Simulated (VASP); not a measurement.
Write the native input for VASP 6.6.1 that does the following.

| Item | Value |
| --- | --- |
| Task | relaxation of cell and atoms |
| Functional | PBE |
| Potentials or basis | VASP PAW PBE potentials, release 64 (Y_sv, Cd, O) |
| Cutoff | 600 eV |
| k mesh | 4 × 4 × 1 |
| Occupations | gaussian, width 0.15 eV |
| Spin | no spin polarisation |
| Dipole correction | no |
| Further INCAR settings | ALGO = Normal; EDIFF = 1e-07; IBRION = 2; EDIFFG = -0.08; NSW = 36; ISIF = 3 |

The structure of Y2CdO4 lies in POSCAR:

```
Y2CdO4
1.0
    3.4384888600      0.0000000000      0.0000000000
   -1.7192444300      2.9778187000      0.0000000000
    0.0000000000      0.0000000000     11.0983317300
Y Cd O
2 1 4
Direct
    0.6666666700      0.3333333300      0.3928050100
    0.3333333300      0.6666666700      0.0761020000
    0.0000000000      0.0000000000      0.7033190100
    0.3333333300      0.6666666700      0.7432990100
    0.3333333300      0.6666666700      0.2700730000
    0.0000000000      0.0000000000      0.4921770100
    0.0000000000      0.0000000000      0.9902250200
```

The cell was generated, and may not be a known phase.

The input as run:

INCAR

```
PREC     = Accurate       # precision mode
ENCUT    = 600            # plane-wave cutoff, eV
EDIFF    = 1E-7           # SCF threshold, eV
ISMEAR   = 0              # smearing method
SIGMA    = 0.15           # smearing width, eV
LREAL    = False          # projectors in reciprocal space
LASPH    = True           # aspherical terms in the spheres
NELM     = 120            # most SCF steps
ALGO     = Normal         # electronic algorithm
ISIF     = 3              # what is computed and relaxed
LWAVE    = False          # write WAVECAR
LCHARG   = False          # write CHGCAR
GGA      = PE             # functional
IBRION   = 2              # ionic algorithm
NSW      = 36             # ionic steps
EDIFFG   = -0.08          # ionic threshold
GGA_COMPAT= False        
NELMIN   = 4
```

KPOINTS

```
regular mesh
0
Gamma
  4 4 1
```

Potentials or basis: VASP PAW PBE potentials, release 64 (Y_sv, Cd, O).

Launch:

```sh
$ cat potpaw_PBE.64/Y_sv/POTCAR potpaw_PBE.64/Cd/POTCAR potpaw_PBE.64/O/POTCAR > POTCAR
$ mpirun -np 1 vasp_std > vasp.out
```

Results of the run:

| Property | Result |
| --- | --- |
| Relaxed volume | 16.05 Å³/atom |
| Relaxed cell | a = 3.674 Å, b = 3.674 Å, c = 9.610 Å, α = 90.00°, β = 90.00°, γ = 120.00° |
| Space group after relaxing (to 0.1 Å) | P3m1 (No. 156) |
| Energy gained by relaxing | 339.5 meV/atom |
| Ionic steps | 19 |
| Pressure after relaxing | 0.0 GPa |
| Largest force after relaxing | 0.063 eV/Å |
| Band gap on the k mesh | 1.93 eV |

Caveat: the k points lie up to 0.65 Å⁻¹ apart in the final cell; the relaxation stopped at a loose force limit of 0.08 eV/Å, so its end isn't a converged minimum.

It took 14 min on 1 thread of Intel Xeon 8481C, on a shared host, peak memory 0.28 GiB.
